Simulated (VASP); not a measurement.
Here is a VASP 6.6.1 calculation.

File INCAR:

```
SYSTEM = BeH2
  PREC = Accurate
  ENCUT = 600
  EDIFF = 1E-7
  ISMEAR = 0
  SIGMA = 0.15
  LREAL = .False.
  LASPH = .True.
  NELM = 120
  ALGO = Normal
  ISIF = 3
  LWAVE = .False.
  LCHARG = .False.
  GGA = PE
  IBRION = 2
  NSW = 36
  EDIFFG = -0.08
  GGA_COMPAT = .False.
  NELMIN = 4
```

Contents of KPOINTS:

```
regular mesh
0
Gamma
  6 6 6
  0 0 0
```

File POSCAR:

```
BeH2
1.0
   -1.3467436000      2.0178290800      2.1693822000
    1.3467436000     -2.0178290800      2.1693822000
    1.3467436000      2.0178290800     -2.1693822000
Be H
1 2
Direct
    0.5000000000      0.5000000000      0.0000000000
    0.1666328800      0.5000000000      0.6666328800
    0.8333671200      0.5000000000      0.3333671200
```

Potentials or basis: VASP PAW PBE potentials, release 64 (Be, H).

Launch:

```sh
$ cat potpaw_PBE.64/Be/POTCAR potpaw_PBE.64/H/POTCAR > POTCAR
$ mpirun -np 1 vasp_std > vasp.out
```

Q: Estimate the space group after relaxing (to 0.1 Å).

A: Immm (No. 71).

Q: Predict the relaxed cell.

A: a = 3.868 Å, b = 3.868 Å, c = 3.868 Å, α = 127.75°, β = 96.48°, γ = 105.95°.

Q: What does it give for the relaxed volume?

A: 13.63 Å³/atom.

Q: Estimate the band gap on the k mesh.

A: 2.56 eV (least direct gap 3.24 eV).

Final structure:
```
Be H
1.0
    -1.70320    2.57631    2.32932
     1.70320   -2.57631    2.32932
     1.70320    2.57631   -2.32932
Be H
1 2
Direct
  0.50000 0.50000 0.00000
  0.24086 0.50000 0.74086
  0.75914 0.50000 0.25914
```

Caveat: the k points lie up to 0.37 Å⁻¹ apart in the final cell; the volume moved by over 15 % at a fixed basis, so the end points are rough. A k mesh can miss the band edges.

Time and hardware: the PBE cell relaxation behind this (3 atoms in its input) took 2.7 min of wall time on one MPI rank of Intel Xeon 8259CL. The host was shared, so the time is rough.
